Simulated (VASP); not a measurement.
**MoSe2: elastic constants with LDA**

MoSe2:

```
CELL_PARAMETERS angstrom
3.24844 0.00000 0.00000
-1.62422 2.81323 0.00000
0.00000 0.00000 12.74044
ATOMIC_POSITIONS crystal
Mo 0.33333 0.66667 0.25000
Mo 0.66667 0.33333 0.75000
Se 0.33333 0.66667 0.61991
Se 0.66667 0.33333 0.11991
Se 0.33333 0.66667 0.88009
Se 0.66667 0.33333 0.38009
```

```yaml
Program: VASP 6.6.1
Task: elastic constants
Functional: LDA
Potentials_or_basis: VASP PAW LDA potentials, release 64 (Mo_sv, Se)
Cutoff: 500 eV
k_mesh: 6 × 6 × 2
Occupations: gaussian, width 0.01 eV
Spin: no spin polarisation
Dipole_correction: no
Ions_in_elastic_constants: relaxed
Further_INCAR_settings: ALGO = Normal; EDIFF = 1e-08; NBANDS = 35; IBRION = 6; POTIM = 0.015; NSW = 1; ISIF = 3
```

```yaml
Voigt_bulk_modulus: 67 GPa
Highest_phonon_frequency_at_Γ_LO-TO_splitting_left_out: 358 cm⁻¹
```

Phonon frequencies in cm⁻¹ (negative: imaginary):
```tsv
q point	frequencies
(0.000, 0.000, 0.000)	0 0 0 29 29 45 170 170 172 172 245 248 290 290 290 290 355 358
```

Elastic tensor in Voigt notation (GPa, in the Cartesian axes of the cell as first typed):
```
198  46  14   0   0   0
 46 198  14   0   0   0
 14  14  55   0   0   0
  0   0   0  21   0   0
  0   0   0   0  21   0
  0   0   0   0   0  76
```

Clamped-ion elastic tensor (GPa):
```
238  70 100   0   0   0
 70 238 100   0   0   0
100 100 285   0   0   0
  0   0   0 135   0   0
  0   0   0   0 135   0
  0   0   0   0   0  84
```

Run time: 23 min on 1 thread of Oxide Virtual Turin-like Processor, with other jobs on the host, peak memory 0.34 GiB.

Pressure term: the cell is under a pressure of 0.55 GPa, the mean of the first three numbers on the first "in kB" line of OUTCAR. With IBRION = 6, VASP's tables follow a convention in which the nine constants of the upper-left block (C11, C12, …, C33) lack the cell's pressure, while stability, moduli and sound speeds follow from the slopes of stress against strain, which include it. So 0.55 GPa was added to those nine, and the others, such as C44, are unchanged. That makes C11 198 GPa in place of 197, and the Voigt bulk modulus 67 GPa in place of 66.

Caveat: the k points lie up to 0.37 Å⁻¹ apart.
